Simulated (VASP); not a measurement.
# NiO2 (P-3m1) in VASP: relaxation of shape and atoms at fixed volume with r2SCAN

Aim: the relaxation of shape and atoms at fixed volume of NiO2 with r2SCAN.

Everything below comes from runs of VASP 6.6.1. Logs are shortened: lines on timing, memory, paths and dates and some standing lists are left out, and cuts for length are marked.

## Step 1: The cell of the first run

The structure is trigonal, space group P-3m1 (No. 164). Conventional cell: a = 2.745 Å, b = 2.745 Å, c = 4.429 Å, α = 90.00°, β = 90.00°, γ = 120.00°. Ni (site symmetry -3m) has 6 O at 1.84 Å within 2.4 Å. O (site symmetry 3m) has 3 Ni at 1.84 Å and 3 O at 2.44 Å within 2.5 Å.

## Step 2: Relaxation of shape and atoms at fixed volume, r2SCAN (9.64 Å³/atom)

Input file POSCAR:

```
NiO2
1.0
    2.7452655544      0.0000000000      0.0000000000
   -1.3726327772      2.3774697102      0.0000000000
    0.0000000000      0.0000000000      4.4288403101
Ni O
1 2
Direct
    0.0000000000      0.0000000000      0.5000000000
    0.6666666667      0.3333333333      0.7098155145
    0.3333333333      0.6666666667      0.2901844855
```

Input file INCAR.step1:

```
SYSTEM = NiO2
ALGO = Normal ; EDIFF = 1E-5
EDIFFG = -0.005 ; ENCUT = 660
GGA = PE ; GGA_COMPAT = .FALSE.
IBRION = 2 ; ISIF = 3
ISMEAR = 0 ; LASPH = .TRUE.
LCHARG = .FALSE. ; LREAL = .FALSE.
LWAVE = .TRUE. ; NELM = 120
NELMIN = 4 ; NSW = 100
PREC = Accurate ; SIGMA = 0.02
```

Input file INCAR.step2:

```
SYSTEM = NiO2
ALGO = Normal ; EDIFF = 1E-7
EDIFFG = -0.01 ; ENCUT = 660
GGA_COMPAT = .FALSE. ; IBRION = 2
ISIF = 4 ; ISMEAR = 0
ISTART = 1 ; LASPH = .TRUE.
LCHARG = .FALSE. ; LMIXTAU = .TRUE.
LREAL = .FALSE. ; LWAVE = .FALSE.
METAGGA = R2SCAN ; NELM = 120
NELMIN = 4 ; NSW = 50
PREC = Accurate ; SIGMA = 0.02
```

Input file KPOINTS:

```
k-points
0
G
  12 12 6
  0 0 0
```

Potentials or basis: VASP PAW PBE potentials, release 64 (Ni_sv_GW, O).

Launch:

```
cat potpaw_PBE.64/Ni_sv_GW/POTCAR potpaw_PBE.64/O/POTCAR > POTCAR
cp INCAR.step1 INCAR
mpirun -np 1 vasp_std > vasp.out
cp INCAR.step2 INCAR
mpirun -np 1 vasp_std > vasp.out
```

OUTCAR:

```text
SYSTEM = NiO2
   EDIFF = 1E-7
   EDIFFG = -0.01
   ENCUT = 660
   IBRION = 2
   ISIF = 4
   ISMEAR = 0
   ISTART = 1
   LASPH = .TRUE.
   LREAL = .FALSE.
   METAGGA = R2SCAN
   NELM = 120
   NELMIN = 4
   NSW = 50
   PREC = Accurate

 ion  position               nearest neighbor table
   1  0.000  0.000  0.500-   2 1.84   3 1.84   3 1.84   2 1.84   2 1.84   3 1.84
   2  0.667  0.333  0.710-   1 1.84   1 1.84   1 1.84
   3  0.333  0.667  0.290-   1 1.84   1 1.84   1 1.84

  LATTYP: Found a hexagonal cell.
 ALAT       =     2.7452655544
 C/A-ratio  =     1.6132648089

  Lattice vectors:

 A1 = (   2.7452655544,   0.0000000000,   0.0000000000)
 A2 = (  -1.3726327772,   2.3774697102,   0.0000000000)
 A3 = (   0.0000000000,   0.0000000000,   4.4288403101)

Analysis of symmetry for initial positions (statically):
=====================================================================
 Subroutine PRICEL returns:
 Original cell was already a primitive cell.

 Routine SETGRP: Setting up the symmetry group for a
 hexagonal supercell.

 Subroutine GETGRP returns: Found 12 space group operations
 (whereof 12 operations were pure point group operations)
 out of a pool of 24 trial point group operations.

The static configuration has the point symmetry D_3d.

Analysis of symmetry for dynamics (positions and initial velocities):
=====================================================================
 Subroutine PRICEL returns:
 Original cell was already a primitive cell.

 Routine SETGRP: Setting up the symmetry group for a
 hexagonal supercell.

 Subroutine GETGRP returns: Found 12 space group operations
 (whereof 12 operations were pure point group operations)
 out of a pool of 24 trial point group operations.

The dynamic configuration has the point symmetry D_3d.

 Subroutine INISYM returns: Found 12 space group operations
 (whereof 12 operations are pure point group operations),
 and found     1 'primitive' translations

----------------------------------------------------------------------------------------

                                     Primitive cell

  volume of cell :      28.9061

  direct lattice vectors                    reciprocal lattice vectors
     2.745265554  0.000000000  0.000000000     0.364263486  0.210307622  0.000000000
    -1.372632777  2.377469710  0.000000000     0.000000000  0.420615243  0.000000000
     0.000000000  0.000000000  4.428840310     0.000000000  0.000000000  0.225792743

  length of vectors
     2.745265554  2.745265554  4.428840310     0.420615243  0.420615243  0.225792743

  position of ions in fractional coordinates (direct lattice)
     0.000000000  0.000000000  0.500000000
     0.666666667  0.333333333  0.709815515
     0.333333333  0.666666667  0.290184485

  ion indices of the primitive-cell ions
   primitive index   ion index
                 1           1
                 2           2
                 3           3

----------------------------------------------------------------------------------------

 KPOINTS: k-points

Automatic generation of k-mesh.
 Grid dimensions read from file:
 generate k-points for:   12   12    6

 Generating k-lattice:

  Cartesian coordinates                     Fractional coordinates (reciprocal lattice)
     0.030355290  0.017525635  0.000000000     0.083333333  0.000000000  0.000000000
     0.000000000  0.035051270  0.000000000     0.000000000  0.083333333  0.000000000
     0.000000000  0.000000000  0.037632124     0.000000000  0.000000000  0.166666667

  Length of vectors
     0.035051270  0.035051270  0.037632124

  Shift w.r.t. Gamma in fractional coordinates (k-lattice)
     0.000000000  0.000000000  0.000000000

 Subroutine IBZKPT returns following result:
 ===========================================

 Found    100 irreducible k-points:

 Following reciprocal coordinates:
            Coordinates               Weight
  0.000000  0.000000  0.000000      1.000000
  0.083333  0.000000  0.000000      6.000000
  0.166667  0.000000  0.000000      6.000000
  0.250000  0.000000  0.000000      6.000000
  0.333333  0.000000  0.000000      6.000000
  0.416667  0.000000  0.000000      6.000000
[... 16 lines left out ...]
  0.166667  0.000000  0.166667      6.000000
  0.000000  0.166667  0.166667      6.000000
 [... further k-points ...]
   k-points           NKPTS =    100   k-points in BZ     NKDIM =    100   number of bands    NBANDS=     19
   number of dos      NEDOS =    301   number of ions     NIONS =      3
   total plane-waves  NPLWV =  23040
   dimension x,y,z NGX =    24 NGY =   24 NGZ =   40
   dimension x,y,z NGXF=    48 NGYF=   48 NGZF=   80
   ions per type =               1   2
   NGX,Y,Z   is equivalent  to a cutoff of  14.53, 14.53, 15.01 a.u.
   NGXF,Y,Z  is equivalent  to a cutoff of  29.07, 29.07, 30.03 a.u.
 SYSTEM =  NiO2
   PREC   = accura    normal or accurate (medium, high low for compatibility)
   ISTART =      1    job   : 0-new  1-cont  2-samecut
   ICHARG =      0    charge: 1-file 2-atom 10-const
   ISPIN  =      1    spin polarized calculation?
   LNONCOLLINEAR =      F non collinear calculations
   LSORBIT =      F    spin-orbit coupling
   LASPH  =      T    aspherical Exc in radial PAW
   ENCUT  =  660.0 eV  48.51 Ry    6.96 a.u.   5.75  5.75  9.28*2*pi/ulx,y,z
   NELM   =    120;   NELMIN=  4; NELMDL=  0     # of ELM steps
   EDIFF  = 0.1E-06   stopping-criterion for ELM
   LREAL  =      F    real-space projection
   EDIFFG = -.1E-01   stopping-criterion for IOM
   NSW    =     50    number of steps for IOM
   IBRION =      2    ionic relax: 0-MD 1-quasi-New 2-CG
   NFREE  =      1    steps in history (QN), initial steepest desc. (CG)
   ISIF   =      4    stress and relaxation
   ISYM   =      2    0-nonsym 1-usesym 2-fastsym
   POTIM  = 0.5000    time-step for ionic-motion
   TEBEG  =    0.0;   TEEND  =   0.0 temperature during run
   PSTRESS=    0.0 pullay stress
   NELECT =      30.0000    total number of electrons
   NUPDOWN=      -1.0000    fix difference up-down
   EMIN   =  10.00;   EMAX   =-10.00  energy-range for DOS
   EFERMI =   0.00;   METHOD = LEGACY
   ISMEAR =     0;   SIGMA  =   0.02  broadening in eV -4-tet -1-fermi 0-gaus
   EFERMI_NEDOS =   21; number of points for ismear=-14 and -15
   IALGO  =     38    algorithm
   IMIX   =      4    mixing-type and parameters
     AMIX     =   0.40;   BMIX     =  1.00
     AMIX_MAG =   1.60;   BMIX_MAG =  1.00
  volume/ion in A,a.u.               =       9.64        65.02
  Fermi-wavevector in a.u.,A,eV,Ry     =   1.657495  3.132211 37.379128  2.747288
  Thomas-Fermi vector in A             =   2.745238
   LORBIT       =      0    0 simple, 1 ext, 2 COOP (PROOUT), +10 PAW based schemes
   METAGGA = R2SCAN    functional components
   LHFCALC =     F    Hartree Fock is set to
   AEXX    =    0.0000 exact exchange contribution
   IVDW    =     0    specifies the selected vdW correction
   LEPSILON=     F    determine dielectric tensor
   LRPA    =     F    only Hartree local field effects (RPA)
 conjugate gradient relaxation of ions
 non-spin polarized calculation
 Gauss-broadening in eV      SIGMA  =   0.02
  energy-cutoff  :      660.00
  volume of cell :       28.91
 maximum number of plane-waves:      1128
 NGX is ok and might be reduce to    24
   NGX = 11   NGY = 11   NGZ = 19

--------------------------------------- Ionic step        1  -------------------------------------------

 number of electron      30.0000009 magnetization

 Free energy of the ion-electron system (eV)
  ---------------------------------------------------
  ext. energy  EPLUGINS =         0.00000000
  ---------------------------------------------------
  free energy    TOTEN  =       -27.52261162 eV

  energy without entropy =      -27.52261162  energy(sigma->0) =      -27.52261162

------------------------ aborting loop because EDIFF is reached ----------------------------------------

  FORCE on cell =-STRESS in cart. coord.  units (eV):
  Direction    XX          YY          ZZ          XY          YZ          ZX
  --------------------------------------------------------------------------------------
  -------------------------------------------------------------------------------------
  Total        1.7021292      1.7021292      0.9331241     -0.0000000      0.0000000      0.0000000
  in kB       94.3438814     94.3438814     51.7202492     -0.0000000      0.0000000      0.0000000
  external PRESSURE =      80.1360040 kB  Pullay stress =       0.0000000 kB
[... 133 lines left out ...]
  energy  without entropy=      -27.5466310009  energy(sigma->0) =      -27.54663100

--------------------------------------- Ionic step        5  -------------------------------------------

 number of electron      30.0000013 magnetization

 Free energy of the ion-electron system (eV)
  ---------------------------------------------------
  ext. energy  EPLUGINS =         0.00000000
  ---------------------------------------------------
  free energy    TOTEN  =       -27.54686699 eV

  energy without entropy =      -27.54686699  energy(sigma->0) =      -27.54686699

 E-fermi :   2.9508     XC(G=0): -12.3842

 val. band max:        2.5361310976   @ k =   0.0833   0.0833   0.5000
 cond. band min:       3.8527398520   @ k =   0.2500   0.0000   0.3333
 fundamental gap:      1.3166087544
 Fermi energy:         2.9507905482

 k-point     1 :       0.0000    0.0000    0.0000
  band No.  band energies     occupation
      1    -105.4307      2.00000
      2     -64.3887      2.00000
      3     -64.3887      2.00000
      4     -64.1429      2.00000
      5     -18.2361      2.00000
      6     -15.5939      2.00000
[... 11 lines left out ...]
     18      11.4921      0.00000
     19      14.7245      0.00000
[... 489 lines left out ...]
      3     -64.3922      2.00000
      4     -64.1408      2.00000
      5     -17.8241      2.00000
      6     -15.7086      2.00000
[... 11 lines left out ...]
     18      12.9887      0.00000
     19      16.0086      0.00000

 [... further k-points ...]

------------------------ aborting loop because EDIFF is reached ----------------------------------------

  FORCE on cell =-STRESS in cart. coord.  units (eV):
  Direction    XX          YY          ZZ          XY          YZ          ZX
  --------------------------------------------------------------------------------------
  -------------------------------------------------------------------------------------
  Total        0.1081024      0.1081024      0.1231503      0.0000000      0.0000000      0.0000000
  in kB        5.9917877      5.9917877      6.8258513      0.0000000      0.0000000      0.0000000
  external PRESSURE =       6.2698089 kB  Pullay stress =       0.0000000 kB
[... 18 lines left out ...]
  FREE ENERGIE OF THE ION-ELECTRON SYSTEM (eV)
  ---------------------------------------------------
  free  energy   TOTEN  =       -27.5468669892 eV

  energy  without entropy=      -27.5468669892  energy(sigma->0) =      -27.54686699

 reached required accuracy - stopping structural energy minimisation
```

Run time: 27 min. Hardware: 1 thread of AMD EPYC 9R45 (Zen 5), shared host; peak memory 0.22 GiB.

What came out:

- Free energy: -27.5469 eV
- Energy gained by relaxing: 8.1 meV/atom
- Ionic steps: 5
- Pressure after relaxing: 0.6 GPa
- Largest force after relaxing: 0.004 eV/Å
- Band gap on the k mesh: 1.32 eV (least direct gap 1.50 eV)

Forces on the atoms (eV/Å):
```
Ni   0.000  0.000  0.000
O    0.000  0.000 -0.004
O    0.000  0.000  0.004
```

The path:
| step | energy change (eV) | largest force (eV/Å) | pressure (GPa) | volume (Å³) |
| --- | --- | --- | --- | --- |
| 1 | 0.0000 | 0.5422 | 8.01 | 28.91 |
| 2 | -0.0199 | 0.0138 | 2.79 | 28.91 |
| 3 | -0.0206 | 0.1091 | 1.60 | 28.91 |
| 4 | -0.0240 | 0.0331 | 0.89 | 28.91 |
| 5 | -0.0243 | 0.0044 | 0.63 | 28.91 |

Final structure:
```
CELL_PARAMETERS angstrom
2.77583 0.00000 0.00000
-1.38791 2.40394 0.00000
0.00000 0.00000 4.33186
ATOMIC_POSITIONS crystal
Ni 0.00000 0.00000 0.50000
O 0.66667 0.33333 0.71689
O 0.33333 0.66667 0.28311
```

Levels at points of the mesh, in eV from the valence-band top:
```csv
k point,band 11,band 12,band 13,band 14,band 15,band 16,band 17,band 18,band 19
"(0.00, 0.00, 0.00)",-2.44,-0.98,-0.98,-0.63,-0.39,2.62,2.62,8.96,12.19
"(0.50, 0.00, 0.00)",-2.84,-2.32,-2.12,-1.88,-1.15,1.94,2.63,13.83,14.47
"(0.00, 0.00, 0.50)",-2.44,-2.20,-1.06,-1.06,-0.15,2.71,2.71,11.28,11.33
"(0.50, 0.00, 0.50)",-2.67,-2.12,-1.91,-1.36,-1.35,1.99,2.48,12.76,14.27
```

Caveat: the PAW data sets were made with another functional, which shifts forces and pressure a little; the run has no spin polarisation. Spin polarisation is off, so any magnetic state and its effect on volume and gap are missing.
